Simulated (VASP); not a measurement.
Set up this calculation in VASP 6.6.1, as the native input.

```yaml
Task: single point
Functional: r2SCAN
Potentials_or_basis: VASP PAW PBE potentials, release 64 (Ru_sv)
Cutoff: 460 eV
k_mesh: 8 × 8 × 1
Occupations: fermi-dirac, width 0.1 eV
Spin: no spin polarisation
Dipole_correction: yes
Further_INCAR_settings: ALGO = Normal; EDIFF = 1e-06; NBANDS = 40
```

Ru, a slab with vacuum:

```
Ru
1.0
     2.70580    0.00000    0.00000
    -1.35290    2.34329    0.00000
     0.00000    0.00000   22.42285
Ru
4
Cartesian
  0.0000 1.5622 8.0815
  1.3529 0.7811 10.1313
  0.0000 1.5622 12.2915
  1.3529 0.7811 14.3414
```

One way to write it, as run:

POSCAR

```
Ru
1.0
    2.7058000014      0.0000000000      0.0000000000
   -1.3529000007      2.3432915388      0.0000000000
    0.0000000000      0.0000000000     22.4228500000
Ru
4
Direct
    0.3333333333      0.6666666667      0.3604116506
    0.6666666667      0.3333333333      0.4518304715
    0.3333333333      0.6666666667      0.5481695295
    0.6666666667      0.3333333333      0.6395883485
```

INCAR.step1

```
PREC = Accurate
ENCUT = 460
ISMEAR = -1
SIGMA = 0.1
LREAL = F
LASPH = T
NELM = 120
LDIPOL = T
IDIPOL = 3
DIPOL = 0.5 0.5 0.500
NBANDS = 40
GGA = PE
ALGO = Normal
EDIFF = 1E-5
LWAVE = T
LCHARG = F
GGA_COMPAT = F
NELMDL = -8
```

INCAR.step2

```
PREC = Accurate
ENCUT = 460
EDIFF = 1E-6
ISMEAR = -1
SIGMA = 0.1
LREAL = F
LASPH = T
NELM = 120
ALGO = Normal
ISIF = 2
LWAVE = F
LCHARG = F
LDIPOL = T
IDIPOL = 3
DIPOL = 0.5 0.5 0.500
METAGGA = R2SCAN
LMIXTAU = T
NBANDS = 40
ISTART = 1
GGA_COMPAT = F
```

KPOINTS

```
Automatic mesh
0
Gamma
  8 8 1
```

Potentials or basis: VASP PAW PBE potentials, release 64 (Ru_sv).

The run is started by

```console
$ cat potpaw_PBE.64/Ru_sv/POTCAR > POTCAR
$ cp INCAR.step1 INCAR
$ mpirun -np 1 vasp_std > vasp.out
$ cp INCAR.step2 INCAR
$ mpirun -np 1 vasp_std > vasp.out
```

It gave:

- Largest force: 0.010 eV/Å
- Band gap on the k mesh: zero (bands 32 and 33 overlap by 2.37 eV)

Caveat: the PAW data sets were made with another functional, which shifts forces and pressure a little.

It took 6 min on 1 thread of Intel(R) Xeon(R) 6975P-C (Granite Rapids), with other jobs on the host, peak memory 0.25 GiB.
